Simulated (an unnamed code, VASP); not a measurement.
## CsPbCl3 in VASP and in the unnamed code

The input POSCAR:

```
CsPbCl3
1.0
    3.9735729539      2.2941434146      3.2442117091
   -3.9735729539      2.2941434146      3.2442117091
    0.0000000000     -4.5882868292      3.2442117091
Cs Pb Cl
1 1 3
Direct
    0.5000000000      0.5000000000      0.5000000000
    0.0000000000      0.0000000000      0.0000000000
    0.5000000000      0.0000514085      0.9999485915
    0.0000514085      0.9999485915      0.5000000000
    0.9999485915      0.5000000000      0.0000514085
```

File INCAR.step1:

```
SYSTEM = CsPbCl3
PREC = Accurate ; ENCUT = 520
ISMEAR = 0 ; SIGMA = 0.01
LREAL = .FALSE. ; LASPH = .TRUE.
NELM = 60 ; NBANDS = 30
GGA = PE ; ALGO = Normal
EDIFF = 1E-4 ; LWAVE = .TRUE.
LCHARG = .FALSE.
```

INCAR.step2

```
SYSTEM = CsPbCl3
PREC = Accurate ; ENCUT = 520
EDIFF = 1E-6 ; ISMEAR = 0
SIGMA = 0.01 ; LREAL = .FALSE.
LASPH = .TRUE. ; NELM = 60
ALGO = Normal ; ISIF = 2
LWAVE = .FALSE. ; LCHARG = .FALSE.
METAGGA = R2SCAN ; LMIXTAU = .TRUE.
NBANDS = 30 ; ISTART = 1
```

KPOINTS

```
regular mesh
0
G
  4 4 4
  0 0 0
```

Input for the unnamed code:

```yaml
crystal:
  lattice:
    - [3.9735729539, 2.2941434146, 3.2442117091]
    - [-3.9735729539, 2.2941434146, 3.2442117091]
    - [0.0, -4.5882868292, 3.2442117091]
  atoms:
    - { symbol: Cs, position: [0.5, 0.5, 0.5] }
    - { symbol: Pb, position: [0.0, 0.0, 0.0] }
    - { symbol: Cl, position: [0.5, 5.14085e-05, 0.9999485915] }
    - { symbol: Cl, position: [5.14085e-05, 0.9999485915, 0.5] }
    - { symbol: Cl, position: [0.9999485915, 0.5, 5.14085e-05] }
kpoints:
  mp_grid: { grid: [4, 4, 4] }
hamiltonian:
  xc: r2scan
scf:
  occupations: { method: fixed }
  n_extra_bands: 5
output:
  forces: true
  stress: true
  eigenvalues: true
```

Alike in both runs: task single point; functional r2SCAN; k mesh 4 × 4 × 4; no spin polarisation.

|  | VASP | unnamed code |
| --- | --- | --- |
| version | VASP 6.6.1 | unnamed code |
| potentials or method | VASP PAW PBE potentials, release 64 (Cs_sv, Pb_d, Cl) | plane waves, PAW |
| plane-wave cutoff (eV) | 520 | 500 |
| occupations | gaussian, width 0.01 eV | fixed |
| valence electrons in the cell | 44 | 44 |

The unnamed code gave:

* gap on the k mesh at the Fermi level (eV): 2.33
* pressure (GPa): 0.8

What did VASP give for the same quantities?

gap on the k mesh at the Fermi level (eV): 2.34; pressure (GPa): 0.8.

VASP's potentials were made for PBE, not for r2SCAN.

Neither program's run includes spin-orbit coupling.

Cost of the runs:

- unnamed code: 8.6 s of wall time on 2 threads of an Arm Neoverse V1, started by `dft run input.yaml --threads 2 --pin off --max-ram 3686MiB --backend cpu --events-out ev --progress --plain --runs-dir out`.

Each run was timed once on a host shared with other jobs, which can slow it. A time includes anything else that the run computed. The unnamed code was a development build. These times show the scale of the cost.
